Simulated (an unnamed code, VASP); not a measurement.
# Two plane-wave programs on AlGaN2

Contents of INCAR:

```
PREC = Accurate
ENCUT = 600
EDIFF = 1E-6
ISMEAR = 0
SIGMA = 0.05
LREAL = False
LASPH = True
NELM = 120
ALGO = Normal
ISIF = 2
LWAVE = False
LCHARG = False
NBANDS = 21
GGA_COMPAT = False
```

File KPOINTS:

```
Automatic mesh
0
Gamma
  8 8 6
```

File POSCAR:

```
AlGaN2
1.0
    3.1152864669      0.0000000000      0.0000000000
    0.0000000000      3.1152864669      0.0000000000
    0.0000000000      0.0000000000      4.3843302008
Al Ga N
1 1 2
Direct
    0.4090232456      0.4938300992      0.4485306263
    0.0481098417      0.0125753362      0.0676274691
    0.4310605341      0.0122883952      0.7219071535
    0.1118063786      0.4813061695      0.2619347512
```

Input for the unnamed code:

```yaml
crystal:
  lattice:
    - [3.1152864669, 0.0, 0.0]
    - [0.0, 3.1152864669, 0.0]
    - [0.0, 0.0, 4.3843302008]
  atoms:
    - { symbol: Al, position: [0.4090232456, 0.4938300992, 0.4485306263] }
    - { symbol: Ga, position: [0.0481098417, 0.0125753362, 0.0676274691] }
    - { symbol: "N", position: [0.4310605341, 0.0122883952, 0.7219071535] }
    - { symbol: "N", position: [0.1118063786, 0.4813061695, 0.2619347512] }
basis:
  ecutwfc: 420
kpoints:
  mp_grid: { grid: [8, 8, 6] }
hamiltonian:
  xc: lda
scf:
  occupations: { method: gaussian, width: 0.05 }
output:
  forces: true
  stress: true
  eigenvalues: true
```

Change from the starting cell: all atoms moved at random (sigma 0.22 Å a component).

Alike in both runs: task single point; functional LDA; k mesh 8 × 8 × 6; occupations gaussian, width 0.05 eV; no spin polarisation.

|  | VASP | unnamed code |
| --- | --- | --- |
| version | VASP 6.6.1 | unnamed code |
| potentials or method | VASP PAW LDA potentials, release 64 (Al, Ga_d, N), cutoff 600 eV | scalar-relativistic, plane waves, PAW |
| valence electrons in the cell | 26 | 26 |

VASP gave:

| Item | Value |
| --- | --- |
| gap on the k mesh at the Fermi level (eV) | 0.35 |
| least direct gap on the mesh (eV) | 1.07 |
| rms of the force components (eV/Å) | 20.809 |

Question: What did the unnamed code give for the same quantities?

Answer: gap on the k mesh at the Fermi level (eV): 0.38; least direct gap on the mesh (eV): 1.08; rms of the force components (eV/Å): 22.113.

LDA's correlation is that of Perdew and Zunger in VASP and of Perdew and Wang (1992) in the unnamed code. Atom by atom the forces differ by 1.320 eV/Å (rms over components).

Cost of the runs:

- unnamed code: 13 s of wall time on 1 thread of an Intel Xeon Platinum 8488C (Sapphire Rapids), started by `dft run input.yaml --threads 1 --pin off --max-ram 2560MiB --backend cpu --events-out ev --progress --plain --runs-dir out`.

Each run was timed once on a shared host, so it is rough. A run may also have computed things that aren't shown. The unnamed code was a development build.
